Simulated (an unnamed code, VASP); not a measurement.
## CdGa in VASP and in the unnamed code

```
CELL_PARAMETERS angstrom
0.00000 2.87054 2.87054
2.87054 0.00000 2.87054
2.87054 2.87054 0.00000
ATOMIC_POSITIONS crystal
Cd 0.00000 0.00000 0.00000
Ga 0.50000 0.50000 0.50000
```

Alike in both runs: functional PBE; k mesh 6 × 6 × 6; occupations gaussian, width 0.1 eV; no spin polarisation.

The unnamed code relaxed the structure, and its values are those at the end. VASP's run is a single point on that final structure, the one shown.

|  | VASP | unnamed code |
| --- | --- | --- |
| version | VASP 6.6.1 | unnamed code |
| potentials or method | VASP PAW PBE potentials, release 64 (Cd, Ga_d) | scalar-relativistic, plane waves, PAW |
| plane-wave cutoff (eV) | 520 | 420 |
| valence electrons in the cell | 25 | 33 |

```tsv
	VASP	unnamed code	unnamed code less VASP
gap on the k mesh at the Fermi level (eV)	none	none	-
pressure (GPa)	0.1	-0.1	-0.16
```

A gap of «none» marks a metal or a gap that the smearing closes. VASP's potentials hold 25 valence electrons a cell and the unnamed code's 33, so a difference there can come from the potentials and not from the codes.

Cost of the runs:

|  | VASP | unnamed code |
| --- | --- | --- |
| wall time | not given | 12 s |
| run on | 1 core | 1 thread |
| processor | Intel Xeon 8481C | not recorded |
| launch command | `mpirun -np 1 vasp_std > vasp.out` | `dft run input.yaml --threads 1 --pin off --max-ram 2560MiB --backend cpu --events-out ev --progress --plain --runs-dir out` |

Each run was timed once on a host shared with other jobs, which can slow it. The unnamed code's time covers its whole relaxation, of 5 steps. The unnamed code was a development build.
